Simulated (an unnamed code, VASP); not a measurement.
**Te: VASP beside the unnamed code**

```
Te
1.0
     2.31124    1.33439    1.72973
    -2.31124    1.33439    1.72973
     0.00000   -2.66879    1.72973
Te
1
Direct
  0.50000 0.50000 0.50000
```

Alike in both runs: task single point; functional PBEsol; k mesh 15 × 15 × 15; occupations gaussian, width 0.15 eV; no spin polarisation.

|  | VASP | unnamed code |
| --- | --- | --- |
| version | VASP 6.6.1 | unnamed code |
| potentials or method | VASP PAW PBE potentials, release 64 (Te) | scalar-relativistic, plane waves, PAW |
| plane-wave cutoff (eV) | 520 | 420 |
| valence electrons in the cell | 6 | 16 |

|  | VASP | unnamed code | unnamed code less VASP |
| --- | --- | --- | --- |
| gap on the k mesh at the Fermi level (eV) | none | none | - |
| pressure (GPa) | -1.7 | -1.7 | -0.02 |
| traceless stress, the component that is largest in VASP (GPa) | 0.31 | 0.32 | +0.012 |

VASP's potentials were made for PBE, not for PBEsol. A gap of «none» marks a metal or a gap that the smearing closes. With one functional, cell and mesh, what is left measures potentials, basis and numerics. VASP's potentials hold 6 valence electrons a cell and the unnamed code's 16, so a difference there can come from the potentials and not from the codes.

Spin-orbit coupling is off throughout.

Cost of the runs:

|  | VASP | unnamed code |
| --- | --- | --- |
| wall time | not given | 12 s |
| run on | 1 core | 1 thread |
| processor | Intel Xeon 6975P-C (Granite Rapids) | Arm Neoverse N1 |
| launch command | `mpirun -np 1 vasp_std > vasp.out` | `dft run input.yaml --threads 1 --pin off --max-ram 2048MiB --backend cpu --events-out ev --progress --plain --runs-dir out` |

Each run was timed once on a shared host, so it is rough. A time includes anything else that the run computed. The unnamed code was a development build.
